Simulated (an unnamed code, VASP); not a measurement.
## WSe2 in VASP and in the unnamed code

The input INCAR:

```
SYSTEM = WSe2
PREC = Accurate
ENCUT = 500
EDIFF = 1E-6
ISMEAR = 0
SIGMA = 0.05
LREAL = .FALSE.
LASPH = .TRUE.
NELM = 120
ALGO = Normal
ISIF = 2
LWAVE = .FALSE.
LCHARG = .TRUE.
GGA = PE
LELF = .TRUE.
LVHAR = .TRUE.
NBANDS = 35
GGA_COMPAT = .FALSE.
```

KPOINTS

```
Automatic mesh
0
G
  12 12 2
  0 0 0
```

Contents of POSCAR:

```
WSe2
1.0
    3.1885979658     -0.0769853128     -0.0970856359
   -1.6609702195      2.8766543612      0.0235895101
   -0.3827359544     -0.1135904383     13.4737372830
W Se
2 4
Direct
    0.3330580016      0.6653981925      0.2461249473
    0.6744579494      0.3471493122      0.7540441409
    0.3508405795      0.6727930703      0.6194241720
    0.6544237785      0.3181062848      0.1218224628
    0.3321058037      0.6776068275      0.8800299357
    0.6551138875      0.3189463128      0.3785543412
```

Input for the unnamed code:

```yaml
crystal:
  lattice:
    - [3.1885979658, -0.0769853128, -0.0970856359]
    - [-1.6609702195, 2.8766543612, 0.0235895101]
    - [-0.3827359544, -0.1135904383, 13.473737283]
  atoms:
    - { symbol: W, position: [0.3330580016, 0.6653981925, 0.2461249473] }
    - { symbol: W, position: [0.6744579494, 0.3471493122, 0.7540441409] }
    - { symbol: Se, position: [0.3508405795, 0.6727930703, 0.619424172] }
    - { symbol: Se, position: [0.6544237785, 0.3181062848, 0.1218224628] }
    - { symbol: Se, position: [0.3321058037, 0.6776068275, 0.8800299357] }
    - { symbol: Se, position: [0.6551138875, 0.3189463128, 0.3785543412] }
basis:
  ecutwfc: 420
kpoints:
  mp_grid: { grid: [12, 12, 2] }
hamiltonian:
  xc: pbe
scf:
  occupations: { method: gaussian, width: 0.05 }
output:
  forces: true
  stress: true
  eigenvalues: true
```

Change from the starting cell: all atoms moved at random (sigma 0.03 Å a component), cell strained at random (sigma 0.03).

Alike in both runs: task single point; functional PBE; k mesh 12 × 12 × 2; occupations gaussian, width 0.05 eV; no spin polarisation.

|  | VASP | unnamed code |
| --- | --- | --- |
| version | VASP 6.6.1 | unnamed code |
| potentials or method | VASP PAW PBE potentials, release 64 (W_sv, Se) | scalar-relativistic, plane waves, PAW |
| plane-wave cutoff (eV) | 500 | 420 |
| valence electrons in the cell | 52 | 92 |

The unnamed code gave:

| Quantity | Value |
| --- | --- |
| gap on the k mesh at the Fermi level (eV) | 0.89 |
| least direct gap on the mesh (eV) | 1.42 |
| pressure (GPa) | 3.7 |
| traceless stress, the component that is largest in VASP (GPa) | 8.98 |
| rms of the force components (eV/Å) | 0.913 |

Estimate VASP's values.

gap on the k mesh at the Fermi level (eV): 0.89; least direct gap on the mesh (eV): 1.41; pressure (GPa): 4.0; traceless stress, the component that is largest in VASP (GPa): 9.03; rms of the force components (eV/Å): 0.915.

Atom by atom the forces differ by 0.022 eV/Å (rms over components). VASP's potentials hold 52 valence electrons a cell and the unnamed code's 92, so a difference there can come from the potentials and not from the codes.

Spin-orbit coupling is off throughout.

Cost of the runs:

|  | VASP | unnamed code |
| --- | --- | --- |
| wall time | not given | 56 s |
| run on | 1 core | 2 threads |
| processor | Intel Xeon 8259CL | Arm Neoverse V1 |
| launch command | `mpirun -np 1 vasp_std > vasp.out` | `dft run input.yaml --threads 2 --pin off --max-ram 5120MiB --backend cpu --events-out ev --progress --plain --runs-dir out` |

Each time is that of a single run on a shared host, so it is rough. A time includes anything else that the run computed. The unnamed code was a development build.
